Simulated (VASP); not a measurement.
# CaF4 (I-43m) in VASP: single point with PBE+D3(BJ)

Aim: the single point of CaF4 with PBE+D3(BJ).

Program: VASP 6.6.1. These are calculated values, not measurements. Logs are shortened: lines on timing, memory, paths and dates and some standing lists are left out, and cuts for length are marked.

**1. The cell of the first run**

Symmetry: I-43m, No. 217, cubic system. Conventional cell: a = 6.191 Å, b = 6.191 Å, c = 6.191 Å, α = 90.00°, β = 90.00°, γ = 90.00°. Within 2.5 Å of Ca (site symmetry -43m) lie 4 F at 1.87 Å. Within 2.5 Å of F (site symmetry 3m) lie 1 Ca at 1.87 Å.

**2. Single point, PBE+D3(BJ), collinear spin**

Contents of INCAR:

```
PREC     = Accurate       # precision mode
ENCUT    = 520            # plane-wave cutoff, eV
EDIFF    = 1E-6           # SCF threshold, eV
ISMEAR   = 0              # smearing method
SIGMA    = 0.1            # smearing width, eV
LREAL    = F              # projectors in reciprocal space
LASPH    = T              # aspherical terms in the spheres
NELM     = 150            # most SCF steps
ALGO     = Normal         # electronic algorithm
ISIF     = 2              # what is computed and relaxed
LWAVE    = F              # write WAVECAR
LCHARG   = T              # write CHGCAR
ISPIN    = 2              # spin polarisation
MAGMOM   = 0 1 1 1 1      # initial moments
LORBIT   = 11             # projections on sites
GGA      = PE             # functional
IVDW     = 12             # dispersion correction
LELF     = T              # ELF
LVHAR    = T            
NBANDS   = 31             # bands
```

Contents of KPOINTS:

```
regular mesh
0
Gamma
  4 4 4
```

Contents of POSCAR:

```
CaF4
1.0
   -3.0955574713      3.0955574713      3.0955574713
    3.0955574713     -3.0955574713      3.0955574713
    3.0955574713      3.0955574713     -3.0955574713
Ca F
1 4
Direct
    0.0000000000      0.0000000000      0.0000000000
    0.3496000000      0.3496000000      0.3496000000
    0.6504000000      0.0000000000      0.0000000000
    0.0000000000      0.0000000000      0.6504000000
    0.0000000000      0.6504000000      0.0000000000
```

Potentials or basis: VASP PAW PBE potentials, release 64 (Ca_sv, F).

The run is started by

```
$ cat potpaw_PBE.64/Ca_sv/POTCAR potpaw_PBE.64/F/POTCAR > POTCAR
$ mpirun -np 1 vasp_std > vasp.out
```

OUTCAR:

```text
PREC = Accurate
   ENCUT = 520
   EDIFF = 1E-6
   ISMEAR = 0
   LREAL = F
   LASPH = T
   NELM = 150
   ISIF = 2
   ISPIN = 2
   LORBIT = 11
   GGA = PE
   IVDW = 12
 IVDW          = 12

 ion  position               nearest neighbor table
   1  0.000  0.000  0.000-   2 1.87   3 1.87   4 1.87   5 1.87
   2  0.350  0.350  0.350-   1 1.87
   3  0.650  0.000  0.000-   1 1.87
   4  0.000  0.000  0.650-   1 1.87
   5  0.000  0.650  0.000-   1 1.87

  LATTYP: Found a body centered cubic cell.
 ALAT       =     6.1911149426

  Lattice vectors:

 A1 = (  -3.0955574713,   3.0955574713,   3.0955574713)
 A2 = (   3.0955574713,  -3.0955574713,   3.0955574713)
 A3 = (   3.0955574713,   3.0955574713,  -3.0955574713)

Analysis of symmetry for initial positions (statically):
=====================================================================
 Subroutine PRICEL returns:
 Original cell was already a primitive cell.

 Routine SETGRP: Setting up the symmetry group for a
 body centered cubic supercell.

 Subroutine GETGRP returns: Found 24 space group operations
 (whereof 24 operations were pure point group operations)
 out of a pool of 48 trial point group operations.

The static configuration has the point symmetry T_d .

Analysis of symmetry for dynamics (positions and initial velocities):
=====================================================================
 Subroutine PRICEL returns:
 Original cell was already a primitive cell.

 Routine SETGRP: Setting up the symmetry group for a
 body centered cubic supercell.

 Subroutine GETGRP returns: Found 24 space group operations
 (whereof 24 operations were pure point group operations)
 out of a pool of 48 trial point group operations.

The dynamic configuration has the point symmetry T_d .

Analysis of structural, dynamic, and magnetic symmetry:
=====================================================================
 Subroutine PRICEL returns:
 Original cell was already a primitive cell.

 Routine SETGRP: Setting up the symmetry group for a
 body centered cubic supercell.

 Subroutine GETGRP returns: Found 24 space group operations
 (whereof 24 operations were pure point group operations)
 out of a pool of 48 trial point group operations.

The overall configuration has the point symmetry T_d .

 Subroutine INISYM returns: Found 24 space group operations
 (whereof 24 operations are pure point group operations),
 and found     1 'primitive' translations

----------------------------------------------------------------------------------------

                                     Primitive cell

  volume of cell :     118.6524

  direct lattice vectors                    reciprocal lattice vectors
    -3.095557471  3.095557471  3.095557471     0.000000000  0.161521795  0.161521795
     3.095557471 -3.095557471  3.095557471     0.161521795  0.000000000  0.161521795
     3.095557471  3.095557471 -3.095557471     0.161521795  0.161521795  0.000000000

  length of vectors
     5.361662818  5.361662818  5.361662818     0.228426313  0.228426313  0.228426313

  position of ions in fractional coordinates (direct lattice)
     0.000000000  0.000000000  0.000000000
     0.349600000  0.349600000  0.349600000
     0.650400000  0.000000000  0.000000000
     0.000000000  0.000000000  0.650400000
     0.000000000  0.650400000  0.000000000

  ion indices of the primitive-cell ions
   primitive index   ion index
                 1           1
                 2           2
                 3           3
                 4           4
                 5           5

----------------------------------------------------------------------------------------

 KPOINTS: regular mesh

Automatic generation of k-mesh.
 Grid dimensions read from file:
 generate k-points for:    4    4    4

 Generating k-lattice:

  Cartesian coordinates                     Fractional coordinates (reciprocal lattice)
     0.000000000  0.040380449  0.040380449     0.250000000  0.000000000  0.000000000
     0.040380449  0.000000000  0.040380449     0.000000000  0.250000000  0.000000000
     0.040380449  0.040380449  0.000000000     0.000000000  0.000000000  0.250000000

  Length of vectors
     0.057106578  0.057106578  0.057106578

  Shift w.r.t. Gamma in fractional coordinates (k-lattice)
     0.000000000  0.000000000  0.000000000

 Subroutine IBZKPT returns following result:
 ===========================================

 Found      8 irreducible k-points:

 Following reciprocal coordinates:
            Coordinates               Weight
  0.000000  0.000000  0.000000      1.000000
  0.250000  0.000000  0.000000     12.000000
  0.500000  0.000000  0.000000      6.000000
  0.250000  0.250000  0.000000     24.000000
  0.250000  0.250000  0.250000      2.000000
 -0.250000  0.250000  0.250000      6.000000
  0.500000  0.500000  0.250000     12.000000
  0.500000  0.500000  0.500000      1.000000
   k-points           NKPTS =      8   k-points in BZ     NKDIM =      8   number of bands    NBANDS=     31
   number of dos      NEDOS =    301   number of ions     NIONS =      5
   total plane-waves  NPLWV =  64000
   dimension x,y,z NGX =    40 NGY =   40 NGZ =   40
   dimension x,y,z NGXF=    80 NGYF=   80 NGZF=   80
   ions per type =               1   4
   NGX,Y,Z   is equivalent  to a cutoff of  12.40, 12.40, 12.40 a.u.
   NGXF,Y,Z  is equivalent  to a cutoff of  24.81, 24.81, 24.81 a.u.
 SYSTEM =  unknown system
   PREC   = accura    normal or accurate (medium, high low for compatibility)
   ISTART =      0    job   : 0-new  1-cont  2-samecut
   ICHARG =      2    charge: 1-file 2-atom 10-const
   ISPIN  =      2    spin polarized calculation?
   LNONCOLLINEAR =      F non collinear calculations
   LSORBIT =      F    spin-orbit coupling
   LASPH  =      T    aspherical Exc in radial PAW
   ENCUT  =  520.0 eV  38.22 Ry    6.18 a.u.   9.97  9.97  9.97*2*pi/ulx,y,z
   NELM   =    150;   NELMIN=  2; NELMDL= -5     # of ELM steps
   EDIFF  = 0.1E-05   stopping-criterion for ELM
   LREAL  =      F    real-space projection
   EDIFFG = 0.1E-04   stopping-criterion for IOM
   NSW    =      0    number of steps for IOM
   IBRION =     -1    ionic relax: 0-MD 1-quasi-New 2-CG
   NFREE  =      0    steps in history (QN), initial steepest desc. (CG)
   ISIF   =      2    stress and relaxation
   ISYM   =      2    0-nonsym 1-usesym 2-fastsym
   POTIM  = 0.5000    time-step for ionic-motion
   TEBEG  =    0.0;   TEEND  =   0.0 temperature during run
   PSTRESS=    0.0 pullay stress
   NELECT =      38.0000    total number of electrons
   NUPDOWN=      -1.0000    fix difference up-down
   EMIN   =  10.00;   EMAX   =-10.00  energy-range for DOS
   EFERMI =   0.00;   METHOD = LEGACY
   ISMEAR =     0;   SIGMA  =   0.10  broadening in eV -4-tet -1-fermi 0-gaus
   EFERMI_NEDOS =   21; number of points for ismear=-14 and -15
   IALGO  =     38    algorithm
   IMIX   =      4    mixing-type and parameters
     AMIX     =   0.40;   BMIX     =  1.00
     AMIX_MAG =   1.60;   BMIX_MAG =  1.00
  volume/ion in A,a.u.               =      23.73       160.14
  Fermi-wavevector in a.u.,A,eV,Ry     =   1.120067  2.116619 17.069176  1.254549
  Thomas-Fermi vector in A             =   2.256710
   LORBIT       =     11    0 simple, 1 ext, 2 COOP (PROOUT), +10 PAW based schemes
   GGA     = PE    functional components
   LHFCALC =     F    Hartree Fock is set to
   AEXX    =    0.0000 exact exchange contribution
   IVDW    =    12    specifies the selected vdW correction
   LEPSILON=     F    determine dielectric tensor
   LRPA    =     F    only Hartree local field effects (RPA)
 spin polarized calculation
 Gauss-broadening in eV      SIGMA  =   0.10
  energy-cutoff  :      520.00
  volume of cell :      118.65
 maximum number of plane-waves:      3252
   NGX = 19   NGY = 19   NGZ = 19

 number of electron      38.0000035 magnetization       1.9999869

 Free energy of the ion-electron system (eV)
  ---------------------------------------------------
  ext. energy  EPLUGINS =         0.00000000
  ---------------------------------------------------
  free energy    TOTEN  =       -15.64976886 eV

  energy without entropy =      -15.60170594  energy(sigma->0) =      -15.62573740

 E-fermi :  -6.1862     XC(G=0):  -6.4866

 val. band max:       -6.2113602684   @ k =   0.5000   0.5000   0.5000
 cond. band min:      -6.1833549188   @ k =   0.5000   0.0000   0.0000
 fundamental gap:      0.0280053496
 Fermi energy:        -6.1862079390

 spin component 1

 k-point     1 :       0.0000    0.0000    0.0000
  band No.  band energies     occupation
      1     -40.6456      1.00000
      2     -26.8979      1.00000
      3     -26.8979      1.00000
      4     -26.8979      1.00000
      5     -26.0006      1.00000
      6     -20.9765      1.00000
[... 23 lines left out ...]
     30       9.2164      0.00000
     31       9.2164      0.00000

 k-point     2 :       0.2500    0.0000    0.0000
  band No.  band energies     occupation
      1     -40.6454      1.00000
      2     -26.9209      1.00000
      3     -26.9089      1.00000
      4     -26.8987      1.00000
      5     -25.9745      1.00000
      6     -20.9771      1.00000
[... 196 lines left out ...]
 k-point     8 :       0.5000    0.5000    0.5000
  band No.  band energies     occupation
      1     -40.6445      1.00000
      2     -26.9409      1.00000
      3     -26.9409      1.00000
      4     -26.9409      1.00000
      5     -25.9028      1.00000
      6     -20.9293      1.00000
[... 23 lines left out ...]
     30       7.8404      0.00000
     31       7.8404      0.00000
 Fermi energy:        -6.1862079390

 spin component 2

 k-point     1 :       0.0000    0.0000    0.0000
  band No.  band energies     occupation
      1     -40.5246      1.00000
      2     -26.1917      1.00000
      3     -26.1917      1.00000
      4     -26.1917      1.00000
      5     -25.1930      1.00000
      6     -20.7410      1.00000
[... 23 lines left out ...]
     30       9.3777      0.00000
     31       9.3778      0.00000

 k-point     2 :       0.2500    0.0000    0.0000
  band No.  band energies     occupation
      1     -40.5243      1.00000
      2     -26.2163      1.00000
      3     -26.2035      1.00000
      4     -26.1924      1.00000
      5     -25.1647      1.00000
      6     -20.7417      1.00000
[... 196 lines left out ...]
 k-point     8 :       0.5000    0.5000    0.5000
  band No.  band energies     occupation
      1     -40.5235      1.00000
      2     -26.2378      1.00000
      3     -26.2378      1.00000
      4     -26.2378      1.00000
      5     -25.0871      1.00000
      6     -20.6933      1.00000
[... 23 lines left out ...]
     30       7.9745      0.00000
     31       7.9745      0.00000

------------------------ aborting loop because EDIFF is reached ----------------------------------------

 Edisp (eV)   -0.25045

 E8    (eV) :    -0.0898

  FORCE on cell =-STRESS in cart. coord.  units (eV):
  Direction    XX          YY          ZZ          XY          YZ          ZX
  --------------------------------------------------------------------------------------
  -------------------------------------------------------------------------------------
  Total       8.93565     8.93565     8.93565     0.00000    -0.00000    -0.00000
  in kB     120.65913   120.65913   120.65913     0.00000    -0.00000    -0.00000
  external pressure =      120.66 kB  Pullay stress =        0.00 kB

 VOLUME and BASIS-vectors are now :
 -----------------------------------------------------------------------------
  energy-cutoff  :      520.00
  volume of cell :      118.65
      direct lattice vectors                 reciprocal lattice vectors
    -3.095557471  3.095557471  3.095557471     0.000000000  0.161521795  0.161521795
     3.095557471 -3.095557471  3.095557471     0.161521795  0.000000000  0.161521795
     3.095557471  3.095557471 -3.095557471     0.161521795  0.161521795  0.000000000

 POSITION                                       TOTAL-FORCE (eV/Angst)
 -----------------------------------------------------------------------------------
      0.00000      0.00000      0.00000        -0.000000     -0.000000      0.000000
      1.08221      1.08221      1.08221         2.380124      2.380124      2.380124
     -2.01335      2.01335      2.01335         2.380124     -2.380124     -2.380124
      2.01335      2.01335     -2.01335        -2.380124     -2.380124      2.380124
      2.01335     -2.01335      2.01335        -2.380124      2.380124     -2.380124
 -----------------------------------------------------------------------------------
    total drift:                                0.000001      0.000001      0.000001

  FREE ENERGIE OF THE ION-ELECTRON SYSTEM (eV)
  ---------------------------------------------------
  free  energy   TOTEN  =       -15.9002140774 eV

  energy  without entropy=      -15.8521511553  energy(sigma->0) =      -15.87618262

 total charge

# of ion       s       p       d       tot
------------------------------------------
    1        2.081   5.900   0.652   8.634
    2        1.756   4.223   0.000   5.978
    3        1.756   4.223   0.000   5.978
    4        1.756   4.223   0.000   5.978
    5        1.756   4.223   0.000   5.978
--------------------------------------------------
tot          9.104  22.790   0.652  32.547

 magnetization (x)

# of ion       s       p       d       tot
------------------------------------------
    1       -0.003   0.082   0.006   0.086
    2        0.002   0.422   0.000   0.424
    3        0.002   0.422   0.000   0.424
    4        0.002   0.422   0.000   0.424
    5        0.002   0.422   0.000   0.424
--------------------------------------------------
tot          0.006   1.769   0.006   1.781
```

Wall time 78 s (1 thread of Intel Xeon 8481C, shared host); peak memory 0.31 GiB.

What came out:

- Free energy: -15.9002 eV
- Pressure: 12.1 GPa
- Largest force: 4.122 eV/Å
- Band gap on the k mesh: zero (filled and empty bands overlap)
- Net moment: 2.00 μB per cell
- Site moments: Ca +0.09; F +0.42 μB
- Valence electrons inside the program's atomic spheres: Ca 8.63; F 5.98
- Dispersion energy per atom: -0.050 eV

Forces in eV/Å, atoms in the order of the input:
```
Ca   0.000  0.000  0.000
F    2.380  2.380  2.380
F    2.380 -2.380 -2.380
F   -2.380 -2.380  2.380
F   -2.380  2.380 -2.380
```

Caveat: the cell stands under pressure; forces of over 1 eV/Å act on the atoms, so gaps and moduli don't describe the material at rest.

The gap in the log of VASP goes by the Fermi energy; the results here count the filled bands.